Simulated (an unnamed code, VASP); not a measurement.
## YAl3N4 in VASP and in the unnamed code

File INCAR:

```
ALGO = Normal
EDIFF = 1E-7
EDIFFG = -0.04
ENCUT = 600
GGA = PE
IBRION = 2
ISIF = 3
ISMEAR = 0
LASPH = True
LCHARG = False
LREAL = False
LWAVE = False
NELM = 80
NSW = 90
PREC = Accurate
SIGMA = 0.1
```

The input KPOINTS:

```
k-points
0
Gamma
  4 4 4
```

File POSCAR:

```
YAl3N4
1.0
    4.8166802000      0.0000000000      0.0000000000
    0.0000000000      4.8166802000      0.0000000000
    0.0000000000      0.0000000000      4.8166802000
Y Al N
1 3 4
Direct
    0.5000000000      0.5000000000      0.5000000000
    0.0000000000      0.0000000000      0.5000000000
    0.5000000000      0.0000000000      0.0000000000
    0.0000000000      0.5000000000      0.0000000000
    0.5000000000      0.5000000000      0.0000000000
    0.0000000000      0.5000000000      0.5000000000
    0.5000000000      0.0000000000      0.5000000000
    0.0000000000      0.0000000000      0.0000000000
```

Input for the unnamed code:

```yaml
crystal:
  lattice:
    - [4.8166802, 0.0, 0.0]
    - [0.0, 4.8166802, 0.0]
    - [0.0, 0.0, 4.8166802]
  atoms:
    - { symbol: "Y", position: [0.5, 0.5, 0.5] }
    - { symbol: Al, position: [0.0, 0.0, 0.5] }
    - { symbol: Al, position: [0.5, 0.0, 0.0] }
    - { symbol: Al, position: [0.0, 0.5, 0.0] }
    - { symbol: "N", position: [0.5, 0.5, 0.0] }
    - { symbol: "N", position: [0.0, 0.5, 0.5] }
    - { symbol: "N", position: [0.5, 0.0, 0.5] }
    - { symbol: "N", position: [0.0, 0.0, 0.0] }
basis:
  ecutwfc: 420
kpoints:
  mp_grid: { grid: [4, 4, 4] }
hamiltonian:
  xc: pbe
scf:
  occupations: { method: gaussian, width: 0.1 }
  lower_state_search: "off"
output:
  forces: true
  stress: true
  eigenvalues: true
relax:
  adjacent_minimum: "off"
  f_tol: 0.04
  max_steps: 70
  cell: { stress_tol: 0.4 }
```

Alike in both runs: task relaxation of cell and atoms; functional PBE; k mesh 4 × 4 × 4; occupations gaussian, width 0.1 eV; no spin polarisation.

|  | VASP | unnamed code |
| --- | --- | --- |
| version | VASP 6.6.1 | unnamed code |
| potentials or method | VASP PAW PBE potentials, release 64 (Y_sv, Al, N), cutoff 600 eV | scalar-relativistic, plane waves, PAW |
| valence electrons in the cell | 40 | 40 |

|  | VASP | unnamed code | unnamed code less VASP |
| --- | --- | --- | --- |
| gap on the k mesh at the Fermi level, each at its own relaxed structure (eV) | 1.37 | 1.38 | +0.011 |
| relaxed volume (Å³/atom) | 10.55 | 10.55 | +0.002 |
| relaxed length of the cell vector where the two differ most in proportion (Å) | 4.387 | 4.387 | +0.0003 |

Noted on VASP's run: the volume moved by over 15 %.

Cost of the runs:

- unnamed code: 16 s of wall time on 1 thread of an Intel Xeon Platinum 8259CL (Skylake/Cascade Lake), started by `dft run input.yaml --threads 1 --pin off --max-ram 2560MiB --backend cpu --events-out ev --progress --plain --runs-dir out`.

Each run was timed once on a host shared with other jobs, which can slow it. The unnamed code's time covers its whole relaxation, of 7 steps. The unnamed code was a development build. These times show the scale of the cost.
